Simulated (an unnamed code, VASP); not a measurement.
## TiPb in VASP and in the unnamed code

```
Ti Pb
1.0
     3.52819    0.00000    0.00000
     0.00000    3.52819    0.00000
     0.00000    0.00000    3.52819
Ti Pb
1 1
Direct
  0.00000 0.00000 0.00000
  0.50000 0.50000 0.50000
```

Alike in both runs: task single point; functional PBEsol; k mesh 6 × 6 × 6; occupations gaussian, width 0.05 eV; no spin polarisation.

```csv
,VASP,unnamed code
version,VASP 6.6.1,unnamed code
potentials or method,"VASP PAW PBE potentials, release 64 (Ti_sv, Pb_d)","scalar-relativistic, plane waves, PAW"
plane-wave cutoff (eV),500,420
valence electrons in the cell,26,26
```

|  | VASP | unnamed code | unnamed code less VASP |
| --- | --- | --- | --- |
| gap on the k mesh at the Fermi level (eV) | none | none | - |
| pressure (GPa) | -5.5 | -5.5 | +0.02 |

VASP's potentials were made for PBE, not for PBEsol. A gap of «none» marks a metal or a gap that the smearing closes. With one functional, cell and mesh, what is left measures potentials, basis and numerics.

Neither program's run includes spin-orbit coupling.

How long it took:

- unnamed code: 2.1 s of wall time on 1 thread of an Arm Neoverse N1, started by `dft run input.yaml --threads 1 --pin off --max-ram 1228MiB --backend cpu --events-out ev --progress --plain --runs-dir out`.

Each time is that of a single run on a host shared with other jobs, which can slow it. A run may also have computed things that aren't shown. The unnamed code was a development build.
